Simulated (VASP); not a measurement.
# Dy (Fm-3m) in VASP: single point with LDA

Aim: the single point of Dy with LDA.

Program: VASP 6.6.1. These are calculated values, not measurements. Logs are shortened: lines on timing, memory, paths and dates and some standing lists are left out, and cuts for length are marked.

### 1 The cell of the first run

Symmetry: Fm-3m, No. 225, cubic system. Conventional cell: a = 4.751 Å, b = 4.751 Å, c = 4.751 Å, α = 90.00°, β = 90.00°, γ = 90.00°. Within 4.4 Å of Dy (site symmetry m-3m) lie 12 Dy at 3.36 Å.

This isn't the form of Dy at room conditions, which is hcp.

### 2 Single point, LDA

INCAR reads:

```
  ALGO = All
  EDIFF = 1E-6
  ENCUT = 690
  GGA = CA
  GGA_COMPAT = False
  ISEARCH = 1
  ISIF = 2
  ISMEAR = -1
  KPAR = 4
  LASPH = True
  LCHARG = False
  LMAXMIX = 6
  LREAL = False
  LWAVE = False
  NBANDS = 16
  NELM = 300
  PREC = Accurate
  SIGMA = 0.13605693000000002
```

KPOINTS reads:

```
k-points
0
Gamma
  12 12 12
```

POSCAR reads:

```
Dy
1.0
    0.0000000000      2.3757393820      2.3757393820
    2.3757393820      0.0000000000      2.3757393820
    2.3757393820      2.3757393820      0.0000000000
Dy
1
Direct
    0.0000000000      0.0000000000      0.0000000000
```

Potentials or basis: VASP PAW PBE potentials, release 64 (Dy).

Command:

```
$ cat potpaw_PBE.64/Dy/POTCAR > POTCAR
$ mpirun -np 4 vasp_std > vasp.out
```

OUTCAR:

```text
EDIFF = 1E-6
   ENCUT = 690
   GGA = CA
   ISIF = 2
   ISMEAR = -1
   LASPH = True
   LREAL = False
   NELM = 300
   PREC = Accurate

 ion  position               nearest neighbor table
   1  0.000  0.000  0.000-

  LATTYP: Found a face centered cubic cell.
 ALAT       =     4.7514787640

  Lattice vectors:

 A1 = (   0.0000000000,   2.3757393820,   2.3757393820)
 A2 = (   2.3757393820,   0.0000000000,   2.3757393820)
 A3 = (   2.3757393820,   2.3757393820,   0.0000000000)

Analysis of symmetry for initial positions (statically):
=====================================================================
 Subroutine PRICEL returns:
 Original cell was already a primitive cell.

 Routine SETGRP: Setting up the symmetry group for a
 face centered cubic supercell.

 Subroutine GETGRP returns: Found 48 space group operations
 (whereof 48 operations were pure point group operations)
 out of a pool of 48 trial point group operations.

The static configuration has the point symmetry O_h .

Analysis of symmetry for dynamics (positions and initial velocities):
=====================================================================
 Subroutine PRICEL returns:
 Original cell was already a primitive cell.

 Routine SETGRP: Setting up the symmetry group for a
 face centered cubic supercell.

 Subroutine GETGRP returns: Found 48 space group operations
 (whereof 48 operations were pure point group operations)
 out of a pool of 48 trial point group operations.

The dynamic configuration has the point symmetry O_h .

 Subroutine INISYM returns: Found 48 space group operations
 (whereof 48 operations are pure point group operations),
 and found     1 'primitive' translations

----------------------------------------------------------------------------------------

                                     Primitive cell

  volume of cell :      26.8180

  direct lattice vectors                    reciprocal lattice vectors
     0.000000000  2.375739382  2.375739382    -0.210460795  0.210460795  0.210460795
     2.375739382  0.000000000  2.375739382     0.210460795 -0.210460795  0.210460795
     2.375739382  2.375739382  0.000000000     0.210460795  0.210460795 -0.210460795

  length of vectors
     3.359802855  3.359802855  3.359802855     0.364528791  0.364528791  0.364528791

  position of ions in fractional coordinates (direct lattice)
     0.000000000  0.000000000  0.000000000

  ion indices of the primitive-cell ions
   primitive index   ion index
                 1           1

----------------------------------------------------------------------------------------

 KPOINTS: k-points

Automatic generation of k-mesh.
 Grid dimensions read from file:
 generate k-points for:   12   12   12

 Generating k-lattice:

  Cartesian coordinates                     Fractional coordinates (reciprocal lattice)
    -0.017538400  0.017538400  0.017538400     0.083333333  0.000000000  0.000000000
     0.017538400 -0.017538400  0.017538400     0.000000000  0.083333333  0.000000000
     0.017538400  0.017538400 -0.017538400     0.000000000  0.000000000  0.083333333

  Length of vectors
     0.030377399  0.030377399  0.030377399

  Shift w.r.t. Gamma in fractional coordinates (k-lattice)
     0.000000000  0.000000000  0.000000000

 Subroutine IBZKPT returns following result:
 ===========================================

 Found     72 irreducible k-points:

 Following reciprocal coordinates:
            Coordinates               Weight
  0.000000  0.000000  0.000000      1.000000
  0.083333  0.000000  0.000000      8.000000
  0.166667  0.000000  0.000000      8.000000
  0.250000  0.000000  0.000000      8.000000
  0.333333  0.000000  0.000000      8.000000
  0.416667  0.000000  0.000000      8.000000
[... 16 lines left out ...]
  0.500000  0.166667  0.000000     24.000000
 -0.416667  0.166667  0.000000     24.000000
 [... further k-points ...]
   k-points           NKPTS =     72   k-points in BZ     NKDIM =     72   number of bands    NBANDS=     16
   number of dos      NEDOS =    301   number of ions     NIONS =      1
   total plane-waves  NPLWV =  27000
   dimension x,y,z NGX =    30 NGY =   30 NGZ =   30
   dimension x,y,z NGXF=    60 NGYF=   60 NGZF=   60
   ions per type =               1
   NGX,Y,Z   is equivalent  to a cutoff of  14.84, 14.84, 14.84 a.u.
   NGXF,Y,Z  is equivalent  to a cutoff of  29.69, 29.69, 29.69 a.u.
 SYSTEM =  unknown system
   PREC   = accura    normal or accurate (medium, high low for compatibility)
   ISTART =      0    job   : 0-new  1-cont  2-samecut
   ICHARG =      2    charge: 1-file 2-atom 10-const
   ISPIN  =      1    spin polarized calculation?
   LNONCOLLINEAR =      F non collinear calculations
   LSORBIT =      F    spin-orbit coupling
   LASPH  =      T    aspherical Exc in radial PAW
   ENCUT  =  690.0 eV  50.71 Ry    7.12 a.u.   7.20  7.20  7.20*2*pi/ulx,y,z
   NELM   =    300;   NELMIN=  2; NELMDL= -5     # of ELM steps
   EDIFF  = 0.1E-05   stopping-criterion for ELM
   LREAL  =      F    real-space projection
[... 7 lines left out ...]
   TEBEG  =    0.0;   TEEND  =   0.0 temperature during run
   PSTRESS=    0.0 pullay stress
   NELECT =      20.0000    total number of electrons
   NUPDOWN=      -1.0000    fix difference up-down
   EMIN   =  10.00;   EMAX   =-10.00  energy-range for DOS
   EFERMI =   0.00;   METHOD = LEGACY
   ISMEAR =    -1;   SIGMA  =   0.14  broadening in eV -4-tet -1-fermi 0-gaus
   EFERMI_NEDOS =   21; number of points for ismear=-14 and -15
   IALGO  =     58    algorithm
   IMIX   =      4    mixing-type and parameters
     AMIX     =   0.40;   BMIX     =  1.00
     AMIX_MAG =   1.60;   BMIX_MAG =  1.00
  volume/ion in A,a.u.               =      26.82       180.98
  Fermi-wavevector in a.u.,A,eV,Ry     =   1.484600  2.805487 29.987734  2.204036
  Thomas-Fermi vector in A             =   2.598116
   LORBIT       =      0    0 simple, 1 ext, 2 COOP (PROOUT), +10 PAW based schemes
   GGA     = CA    functional components
   LHFCALC =     F    Hartree Fock is set to
   AEXX    =    0.0000 exact exchange contribution
   IVDW    =     0    specifies the selected vdW correction
   LEPSILON=     F    determine dielectric tensor
   LRPA    =     F    only Hartree local field effects (RPA)
 non-spin polarized calculation
  energy-cutoff  :      690.00
  volume of cell :       26.82
 maximum number of plane-waves:      1125
 NGX is ok and might be reduce to    30

 number of electron      20.0000002 magnetization

 Free energy of the ion-electron system (eV)
  ---------------------------------------------------
  ext. energy  EPLUGINS =         0.00000000
  ---------------------------------------------------
  free energy    TOTEN  =        -5.50916169 eV

  energy without entropy =       -4.48664679  energy(sigma->0) =       -4.99790424

 E-fermi :   2.8945     XC(G=0): -11.2057

 val. band max:        2.8935750878   @ k =  -0.0833   0.0833   0.0000
 cond. band min:       2.8960550642   @ k =  -0.2500   0.2500   0.0000
 fundamental gap:      0.0024799764
 Fermi energy:         2.8944985384

 k-point     1 :       0.0000    0.0000    0.0000
  band No.  band energies     occupation
      1     -41.8293      2.00000
      2     -17.5906      2.00000
      3     -17.5906      2.00000
      4     -17.5906      2.00000
      5      -1.8512      2.00000
      6       2.4752      1.91172
[... 8 lines left out ...]
     15       5.7704      0.00000
     16       8.7316      0.00000

 k-point     2 :       0.0833    0.0000    0.0000
  band No.  band energies     occupation
      1     -41.8205      2.00000
      2     -17.6891      2.00000
      3     -17.6020      2.00000
      4     -17.6020      2.00000
      5      -1.6057      2.00000
      6       2.4716      1.91392
[... 8 lines left out ...]
     15       5.9022      0.00000
     16       8.5909      0.00000

 k-point     3 :       0.1667    0.0000    0.0000
  band No.  band energies     occupation
      1     -41.7964      2.00000
      2     -17.9490      2.00000
      3     -17.6329      2.00000
      4     -17.6329      2.00000
      5      -0.9385      2.00000
      6       2.4701      1.91488
[... 8 lines left out ...]
     15       6.1533      0.00000
     16       8.4095      0.00000

 k-point     4 :       0.2500    0.0000    0.0000
  band No.  band energies     occupation
      1     -41.7632      2.00000
      2     -18.2850      2.00000
      3     -17.6746      2.00000
      4     -17.6746      2.00000
      5      -0.0652      2.00000
      6       2.5022      1.89343
[... 8 lines left out ...]
     15       6.1477      0.00000
     16       8.7161      0.00000

 k-point     5 :       0.3333    0.0000    0.0000
  band No.  band energies     occupation
      1     -41.7297      2.00000
      2     -18.6021      2.00000
      3     -17.7159      2.00000
      4     -17.7159      2.00000
      5       0.6535      2.00000
      6       2.5405      1.86113
[... 8 lines left out ...]
     15       5.8600      0.00000
     16       9.5830      0.00000

 k-point     6 :       0.4167    0.0000    0.0000
  band No.  band energies     occupation
      1     -41.7050      2.00000
      2     -18.8240      2.00000
      3     -17.7458      2.00000
      4     -17.7458      2.00000
      5       0.9822      2.00000
      6       2.5147      1.88377
[... 8 lines left out ...]
     15       5.5839      0.00000
     16      10.5670      0.00000

 k-point     7 :       0.5000    0.0000    0.0000
  band No.  band energies     occupation
      1     -41.6959      2.00000
      2     -18.9032      2.00000
      3     -17.7567      2.00000
      4     -17.7567      2.00000
      5       1.0554      2.00000
      6       2.5014      1.89402
[... 8 lines left out ...]
     15       5.4773      0.00000
     16      11.0500      0.00000

 k-point     8 :       0.0833    0.0833    0.0000
  band No.  band energies     occupation
      1     -41.8176      2.00000
      2     -17.6877      2.00000
      3     -17.6228      2.00000
      4     -17.6228      2.00000
      5      -1.5237      2.00000
      6       2.4695      1.91521
[... 8 lines left out ...]
     15       5.9922      0.00000
     16       8.2208      0.00000

 k-point     9 :       0.1667    0.0833    0.0000
  band No.  band energies     occupation
      1     -41.7986      2.00000
      2     -17.8811      2.00000
      3     -17.6617      2.00000
      4     -17.6445      2.00000
      5      -0.9942      2.00000
      6       2.4637      1.91864
[... 8 lines left out ...]
     15       6.2628      0.00000
     16       7.7597      0.00000
[... 172 lines left out ...]
 k-point    19 :       0.1667    0.1667    0.0000
  band No.  band energies     occupation
      1     -41.7855      2.00000
      2     -17.9392      2.00000
      3     -17.7097      2.00000
      4     -17.7097      2.00000
      5      -0.6333      2.00000
      6       2.4510      1.92566
[... 8 lines left out ...]
     15       6.6286      0.00000
     16       7.0117      0.00000

 k-point    20 :       0.2500    0.1667    0.0000
  band No.  band energies     occupation
      1     -41.7604      2.00000
      2     -18.1545      2.00000
      3     -17.7636      2.00000
      4     -17.7565      2.00000
      5       0.0507      2.00000
      6       2.4455      1.92849
[... 8 lines left out ...]
     15       6.9583      0.00000
     16       7.4539      0.00000

 k-point    21 :       0.3333    0.1667    0.0000
  band No.  band energies     occupation
      1     -41.7300      2.00000
      2     -18.4177      2.00000
      3     -17.8170      2.00000
      4     -17.8089      2.00000
      5       0.8561      2.00000
      6       2.4899      1.90226
[... 8 lines left out ...]
     15       6.9382      0.00000
     16       8.5313      0.00000

 k-point    22 :       0.4167    0.1667    0.0000
  band No.  band energies     occupation
      1     -41.7025      2.00000
      2     -18.6418      2.00000
      3     -17.8920      2.00000
      4     -17.8340      2.00000
      5       1.4577      1.99995
      6       2.5275      1.87317
[... 8 lines left out ...]
     15       6.6693      0.00000
     16       9.8488      0.00000

 k-point    23 :       0.5000    0.1667    0.0000
  band No.  band energies     occupation
      1     -41.6851      2.00000
      2     -18.7727      2.00000
      3     -17.9621      2.00000
      4     -17.8325      2.00000
      5       1.7294      1.99962
      6       2.4857      1.90513
[... 8 lines left out ...]
     15       6.4023      0.00000
     16      11.1106      0.00000

 k-point    24 :      -0.4167    0.1667    0.0000
  band No.  band energies     occupation
      1     -41.6829      2.00000
      2     -18.7837      2.00000
      3     -18.0061      2.00000
      4     -17.8049      2.00000
      5       1.8164      1.99928
      6       2.4661      1.91730
[... 8 lines left out ...]
     15       6.2795      0.00000
     16      10.4054      0.00000

 [... further k-points ...]

------------------------ aborting loop because EDIFF is reached ----------------------------------------

  FORCE on cell =-STRESS in cart. coord.  units (eV):
  Direction    XX          YY          ZZ          XY          YZ          ZX
  --------------------------------------------------------------------------------------
  -------------------------------------------------------------------------------------
  Total       -0.0055565     -0.0055565     -0.0055565     -0.0000000      0.0000000      0.0000000
  in kB       -0.3319621     -0.3319621     -0.3319621     -0.0000000      0.0000000      0.0000000
  external PRESSURE =      -0.3319621 kB  Pullay stress =       0.0000000 kB

 VOLUME and BASIS-vectors are now :
 -----------------------------------------------------------------------------
  energy-cutoff  :      690.00
  volume of cell :       26.82
      direct lattice vectors                 reciprocal lattice vectors
     0.000000000  2.375739382  2.375739382    -0.210460795  0.210460795  0.210460795
     2.375739382  0.000000000  2.375739382     0.210460795 -0.210460795  0.210460795
     2.375739382  2.375739382  0.000000000     0.210460795  0.210460795 -0.210460795

 POSITION                                       TOTAL-FORCE (eV/Angst)
 -----------------------------------------------------------------------------------
      0.00000      0.00000      0.00000         0.000000      0.000000      0.000000
 -----------------------------------------------------------------------------------
    total drift:                               -0.000000     -0.000000     -0.000000

  FREE ENERGIE OF THE ION-ELECTRON SYSTEM (eV)
  ---------------------------------------------------
  free  energy   TOTEN  =        -5.5091616861 eV

  energy  without entropy=       -4.4866204427  energy(sigma->0) =       -4.99789106
```

Run time: 82 s. Hardware: 4 MPI ranks of AMD EPYC 7R43 (Zen 3), shared host; peak memory 0.2 GiB.

What came out:

```yaml
Free_energy: -5.5092 eV
Pressure: 0.0 GPa
Band_gap_on_the_k_mesh: zero (bands 10 and 11 overlap by 0.15 eV)
```

Caveat: the PAW data sets were made with another functional, which shifts forces and pressure a little; spin-orbit coupling is left out, which moves the levels of the heavy elements; semilocal functionals describe open f shells poorly, which spoils levels, moments and volumes.
